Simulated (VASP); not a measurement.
# HfN (Fm-3m) in VASP: single point with r2SCAN+rVV10

Aim: the single point of HfN with r2SCAN+rVV10.

All numbers are computed with VASP 6.6.1; they aren't measurements. Logs are shortened: lines on timing, memory, paths and dates and some standing lists are left out, and cuts for length are marked.

## 1. The cell of the first run

The structure is cubic, space group Fm-3m (No. 225). Conventional cell: a = 4.515 Å, b = 4.515 Å, c = 4.515 Å, α = 90.00°, β = 90.00°, γ = 90.00°. Within 3.0 Å of Hf (site symmetry m-3m) lie 6 N at 2.26 Å. N (site symmetry m-3m) has 6 Hf at 2.26 Å within 3.0 Å.

## 2. Single point, r2SCAN+rVV10

File POSCAR:

```
HfN
1.0
    0.0000000000      2.2576361542      2.2576361542
    2.2576361542      0.0000000000      2.2576361542
    2.2576361542      2.2576361542      0.0000000000
Hf N
1 1
Direct
    0.0000000000      0.0000000000      0.0000000000
    0.5000000000      0.5000000000      0.5000000000
```

File INCAR.step1:

```
SYSTEM = HfN
PREC = Accurate
ENCUT = 660
ISMEAR = 0
SIGMA = 0.1
LREAL = .False.
LASPH = .True.
NELM = 120
NBANDS = 14
GGA = PE
ALGO = Normal
EDIFF = 1E-5
LWAVE = .True.
LCHARG = .False.
GGA_COMPAT = .False.
```

File INCAR.step2:

```
SYSTEM = HfN
PREC = Accurate
ENCUT = 660
EDIFF = 1E-6
ISMEAR = 0
SIGMA = 0.1
LREAL = .False.
LASPH = .True.
NELM = 120
ALGO = Normal
ISIF = 2
LWAVE = .False.
LCHARG = .False.
METAGGA = R2SCAN
LMIXTAU = .True.
LUSE_VDW = .True.
IVDW_NL = 2
BPARAM = 11.95
CPARAM = 0.0093
NBANDS = 14
ISTART = 1
GGA_COMPAT = .False.
```

File KPOINTS:

```
regular mesh
0
Gamma
  16 16 16
  0 0 0
```

Potentials or basis: VASP PAW PBE potentials, release 64 (Hf_pv, N).

Command:

```bash
$ cat potpaw_PBE.64/Hf_pv/POTCAR potpaw_PBE.64/N/POTCAR > POTCAR
$ cp INCAR.step1 INCAR
$ mpirun -np 1 vasp_std > vasp.out
$ cp INCAR.step2 INCAR
$ mpirun -np 1 vasp_std > vasp.out
```

OUTCAR:

```text
SYSTEM = HfN
   PREC = Accurate
   ENCUT = 660
   EDIFF = 1E-6
   ISMEAR = 0
   LREAL = .False.
   LASPH = .True.
   NELM = 120
   ISIF = 2
   METAGGA = R2SCAN
   IVDW_NL = 2
   BPARAM = 11.95
   ISTART = 1

 ion  position               nearest neighbor table
   1  0.000  0.000  0.000-   2 2.26   2 2.26   2 2.26   2 2.26   2 2.26   2 2.26
   2  0.500  0.500  0.500-   1 2.26   1 2.26   1 2.26   1 2.26   1 2.26   1 2.26

  LATTYP: Found a face centered cubic cell.
 ALAT       =     4.5152723084

  Lattice vectors:

 A1 = (   0.0000000000,   2.2576361542,   2.2576361542)
 A2 = (   2.2576361542,   0.0000000000,   2.2576361542)
 A3 = (   2.2576361542,   2.2576361542,   0.0000000000)

Analysis of symmetry for initial positions (statically):
=====================================================================
 Subroutine PRICEL returns:
 Original cell was already a primitive cell.

 Routine SETGRP: Setting up the symmetry group for a
 face centered cubic supercell.

 Subroutine GETGRP returns: Found 48 space group operations
 (whereof 48 operations were pure point group operations)
 out of a pool of 48 trial point group operations.

The static configuration has the point symmetry O_h .

Analysis of symmetry for dynamics (positions and initial velocities):
=====================================================================
 Subroutine PRICEL returns:
 Original cell was already a primitive cell.

 Routine SETGRP: Setting up the symmetry group for a
 face centered cubic supercell.

 Subroutine GETGRP returns: Found 48 space group operations
 (whereof 48 operations were pure point group operations)
 out of a pool of 48 trial point group operations.

The dynamic configuration has the point symmetry O_h .

 Subroutine INISYM returns: Found 48 space group operations
 (whereof 48 operations are pure point group operations),
 and found     1 'primitive' translations

----------------------------------------------------------------------------------------

                                     Primitive cell

  volume of cell :      23.0140

  direct lattice vectors                    reciprocal lattice vectors
     0.000000000  2.257636154  2.257636154    -0.221470585  0.221470585  0.221470585
     2.257636154  0.000000000  2.257636154     0.221470585 -0.221470585  0.221470585
     2.257636154  2.257636154  0.000000000     0.221470585  0.221470585 -0.221470585

  length of vectors
     3.192779668  3.192779668  3.192779668     0.383598306  0.383598306  0.383598306

  position of ions in fractional coordinates (direct lattice)
     0.000000000  0.000000000  0.000000000
     0.500000000  0.500000000  0.500000000

  ion indices of the primitive-cell ions
   primitive index   ion index
                 1           1
                 2           2

----------------------------------------------------------------------------------------

 KPOINTS: regular mesh

Automatic generation of k-mesh.
 Grid dimensions read from file:
 generate k-points for:   16   16   16

 Generating k-lattice:

  Cartesian coordinates                     Fractional coordinates (reciprocal lattice)
    -0.013841912  0.013841912  0.013841912     0.062500000  0.000000000  0.000000000
     0.013841912 -0.013841912  0.013841912     0.000000000  0.062500000  0.000000000
     0.013841912  0.013841912 -0.013841912     0.000000000  0.000000000  0.062500000

  Length of vectors
     0.023974894  0.023974894  0.023974894

  Shift w.r.t. Gamma in fractional coordinates (k-lattice)
     0.000000000  0.000000000  0.000000000

 Subroutine IBZKPT returns following result:
 ===========================================

 Found    145 irreducible k-points:

 Following reciprocal coordinates:
            Coordinates               Weight
  0.000000  0.000000  0.000000      1.000000
  0.062500  0.000000  0.000000      8.000000
  0.125000  0.000000  0.000000      8.000000
  0.187500  0.000000  0.000000      8.000000
  0.250000  0.000000  0.000000      8.000000
  0.312500  0.000000  0.000000      8.000000
[... 16 lines left out ...]
 -0.125000  0.062500  0.000000     24.000000
 -0.062500  0.062500  0.000000     12.000000
 [... further k-points ...]
   k-points           NKPTS =    145   k-points in BZ     NKDIM =    145   number of bands    NBANDS=     14
   number of dos      NEDOS =    301   number of ions     NIONS =      2
   total plane-waves  NPLWV =  21952
   dimension x,y,z NGX =    28 NGY =   28 NGZ =   28
   dimension x,y,z NGXF=    56 NGYF=   56 NGZF=   56
   ions per type =               1   1
   NGX,Y,Z   is equivalent  to a cutoff of  14.58, 14.58, 14.58 a.u.
   NGXF,Y,Z  is equivalent  to a cutoff of  29.16, 29.16, 29.16 a.u.
 SYSTEM =  HfN
   PREC   = accura    normal or accurate (medium, high low for compatibility)
   ISTART =      1    job   : 0-new  1-cont  2-samecut
   ICHARG =      0    charge: 1-file 2-atom 10-const
   ISPIN  =      1    spin polarized calculation?
   LNONCOLLINEAR =      F non collinear calculations
   LSORBIT =      F    spin-orbit coupling
   LASPH  =      T    aspherical Exc in radial PAW
   ENCUT  =  660.0 eV  48.51 Ry    6.96 a.u.   6.69  6.69  6.69*2*pi/ulx,y,z
   NELM   =    120;   NELMIN=  2; NELMDL=  0     # of ELM steps
   EDIFF  = 0.1E-05   stopping-criterion for ELM
   LREAL  =      F    real-space projection
   EDIFFG = 0.1E-04   stopping-criterion for IOM
   NSW    =      0    number of steps for IOM
   IBRION =     -1    ionic relax: 0-MD 1-quasi-New 2-CG
   NFREE  =      0    steps in history (QN), initial steepest desc. (CG)
   ISIF   =      2    stress and relaxation
   ISYM   =      2    0-nonsym 1-usesym 2-fastsym
   POTIM  = 0.5000    time-step for ionic-motion
   TEBEG  =    0.0;   TEEND  =   0.0 temperature during run
   PSTRESS=    0.0 pullay stress
   NELECT =      15.0000    total number of electrons
   NUPDOWN=      -1.0000    fix difference up-down
   EMIN   =  10.00;   EMAX   =-10.00  energy-range for DOS
   EFERMI =   0.00;   METHOD = LEGACY
   ISMEAR =     0;   SIGMA  =   0.10  broadening in eV -4-tet -1-fermi 0-gaus
   EFERMI_NEDOS =   21; number of points for ismear=-14 and -15
   IALGO  =     38    algorithm
   IMIX   =      4    mixing-type and parameters
     AMIX     =   0.40;   BMIX     =  1.00
     AMIX_MAG =   1.60;   BMIX_MAG =  1.00
  volume/ion in A,a.u.               =      11.51        77.65
  Fermi-wavevector in a.u.,A,eV,Ry     =   1.419410  2.682297 27.412008  2.014726
  Thomas-Fermi vector in A             =   2.540434
   LORBIT       =      0    0 simple, 1 ext, 2 COOP (PROOUT), +10 PAW based schemes
   METAGGA = R2SCAN    functional components
   LHFCALC =     F    Hartree Fock is set to
   AEXX    =    0.0000 exact exchange contribution
   IVDW_NL    =     2    kernel type
   BPARAM     =11.9500
   IVDW    =     0    specifies the selected vdW correction
   LEPSILON=     F    determine dielectric tensor
   LRPA    =     F    only Hartree local field effects (RPA)
 non-spin polarized calculation
 Gauss-broadening in eV      SIGMA  =   0.10
  energy-cutoff  :      660.00
  volume of cell :       23.01
 maximum number of plane-waves:       905
   NGX = 13   NGY = 13   NGZ = 13

 number of electron      15.0000002 magnetization

 Free energy of the ion-electron system (eV)
  ---------------------------------------------------
  ext. energy  EPLUGINS =         0.00000000
  ---------------------------------------------------
  free energy    TOTEN  =       -58.01333406 eV

  energy without entropy =      -58.01049973  energy(sigma->0) =      -58.01191690

 E-fermi :   8.5292     XC(G=0): -13.5995

 val. band max:        8.5272989689   @ k =  -0.1250   0.0625   0.0000
 cond. band min:       8.5415917709   @ k =   0.3750   0.1250   0.0000
 fundamental gap:      0.0142928019
 Fermi energy:         8.5291589205

 k-point     1 :       0.0000    0.0000    0.0000
  band No.  band energies     occupation
      1     -23.9655      2.00000
      2     -23.9655      2.00000
      3     -23.9655      2.00000
      4     -10.1796      2.00000
      5       5.1092      2.00000
      6       5.1092      2.00000
      7       5.1092      2.00000
      8       8.1916      2.00000
      9       8.1916      2.00000
     10       8.1916      2.00000
     11      10.5552      0.00000
     12      10.5552      0.00000
     13      10.5937      0.00000
     14      18.5521      0.00000

 k-point     2 :       0.0625    0.0000    0.0000
  band No.  band energies     occupation
      1     -24.0067      2.00000
      2     -23.9687      2.00000
      3     -23.9687      2.00000
      4     -10.0886      2.00000
      5       4.7110      2.00000
      6       4.8756      2.00000
      7       4.8756      2.00000
      8       8.2994      1.99884
      9       8.3279      1.99557
     10       8.3279      1.99557
     11      10.8643      0.00000
     12      10.8643      0.00000
     13      10.8868      0.00000
     14      18.8662      0.00000

 k-point     3 :       0.1250    0.0000    0.0000
  band No.  band energies     occupation
      1     -24.1220      2.00000
      2     -23.9778      2.00000
      3     -23.9778      2.00000
      4      -9.8271      2.00000
      5       3.7963      2.00000
      6       4.3255      2.00000
      7       4.3256      2.00000
      8       8.4972      1.34822
      9       8.6903      0.02263
     10       8.6903      0.02263
     11      11.6414      0.00000
     12      11.6763      0.00000
     13      11.6763      0.00000
     14      19.5470      0.00000
[... 324 lines left out ...]
 k-point    23 :      -0.1250    0.0625    0.0000
  band No.  band energies     occupation
      1     -24.1888      2.00000
      2     -24.0124      2.00000
      3     -23.9721      2.00000
      4      -9.6420      2.00000
      5       3.1841      2.00000
      6       3.8445      2.00000
      7       4.3089      2.00000
      8       8.5273      1.02098
      9       8.6677      0.05014
     10       9.4059      0.00000
     11      11.1773      0.00000
     12      12.5379      0.00000
     13      12.6676      0.00000
     14      19.5470      0.00000

 k-point    24 :      -0.0625    0.0625    0.0000
  band No.  band energies     occupation
      1     -24.0637      2.00000
      2     -23.9895      2.00000
      3     -23.9669      2.00000
      4      -9.9428      2.00000
      5       4.0935      2.00000
      6       4.4421      2.00000
      7       4.7715      2.00000
      8       8.3399      1.99255
      9       8.3707      1.97501
     10       8.8176      0.00005
     11      10.7257      0.00000
     12      11.5760      0.00000
     13      11.6115      0.00000
     14      19.3637      0.00000

 [... further k-points ...]

------------------------ aborting loop because EDIFF is reached ----------------------------------------

  FORCE on cell =-STRESS in cart. coord.  units (eV):
  Direction    XX          YY          ZZ          XY          YZ          ZX
  --------------------------------------------------------------------------------------
  -------------------------------------------------------------------------------------
  Total       -0.2936266     -0.2936266     -0.2936266     -0.0000000     -0.0000000      0.0000000
  in kB      -20.4415625    -20.4415625    -20.4415625     -0.0000000     -0.0000000      0.0000000
  external PRESSURE =     -20.4415625 kB  Pullay stress =       0.0000000 kB

 VOLUME and BASIS-vectors are now :
 -----------------------------------------------------------------------------
  energy-cutoff  :      660.00
  volume of cell :       23.01
      direct lattice vectors                 reciprocal lattice vectors
     0.000000000  2.257636154  2.257636154    -0.221470585  0.221470585  0.221470585
     2.257636154  0.000000000  2.257636154     0.221470585 -0.221470585  0.221470585
     2.257636154  2.257636154  0.000000000     0.221470585  0.221470585 -0.221470585

 POSITION                                       TOTAL-FORCE (eV/Angst)
 -----------------------------------------------------------------------------------
      0.00000      0.00000      0.00000        -0.000000      0.000000     -0.000000
      2.25764      2.25764      2.25764         0.000000     -0.000000      0.000000
 -----------------------------------------------------------------------------------
    total drift:                                0.000000      0.000000      0.000000

  FREE ENERGIE OF THE ION-ELECTRON SYSTEM (eV)
  ---------------------------------------------------
  free  energy   TOTEN  =       -58.0133340584 eV

  energy  without entropy=      -58.0104997342  energy(sigma->0) =      -58.01191690
```

Wall time 6 min (1 thread of Intel Xeon (Emerald Rapids), shared host); peak memory 0.32 GiB.

Results:

```yaml
Free_energy: -58.0133 eV
Pressure: -2.0 GPa
Band_gap_on_the_k_mesh: zero (an odd number of electrons rules out a gap without spin polarisation)
```

Caveat: the PAW data sets were made with another functional, which shifts forces and pressure a little; spin-orbit coupling is left out, which moves the levels of the heavy elements; an odd number of electrons without spin polarisation forces a metal; a magnetic or distorted state may lie lower.
